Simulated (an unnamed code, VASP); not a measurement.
**One calculation of P, two programs**

```
CELL_PARAMETERS angstrom
-2.01435 2.01435 4.16341
2.01435 -2.01435 4.16341
2.01435 2.01435 -4.16341
ATOMIC_POSITIONS crystal
P 0.37501 0.37501 0.00000
P 0.75000 0.25000 0.50000
P 0.62499 0.62499 0.00000
```

Alike in both runs: functional PBE; k mesh 8 × 8 × 8; occupations gaussian, width 0.1 eV; no spin polarisation.

The unnamed code relaxed the structure, and its values are those at the end. VASP's run is a single point on that final structure, the one shown.

```csv
,VASP,unnamed code
version,VASP 6.6.1,unnamed code
potentials or method,"VASP PAW PBE potentials, release 64 (P)","scalar-relativistic, plane waves, PAW"
plane-wave cutoff (eV),520,420
valence electrons in the cell,15,15
```

The unnamed code gave:

* gap on the k mesh at the Fermi level (eV): none
* pressure (GPa): 0.0
* rms of the force components (eV/Å): 0.010

Question: Estimate VASP's values.

Answer: gap on the k mesh at the Fermi level (eV): none; pressure (GPa): -0.2; rms of the force components (eV/Å): 0.008.

A gap of «none» marks a metal or a gap that the smearing closes. The functional is the same, so the differences come from potentials, cutoffs and numerics.

How long it took:

|  | unnamed code | VASP |
| --- | --- | --- |
| wall time | 51 s | not given |
| run on | 1 thread | 1 core |
| processor | Arm Neoverse V1 | Intel Xeon 6975P-C (Granite Rapids) |
| launch command | `dft run input.yaml --threads 1 --pin off --max-ram 2560MiB --backend cpu --events-out ev --progress --plain --runs-dir out` | `mpirun -np 1 vasp_std > vasp.out` |

Each time is that of a single run on a shared host, so it is rough. The unnamed code's time covers its whole relaxation, of 9 steps. The unnamed code was a development build.
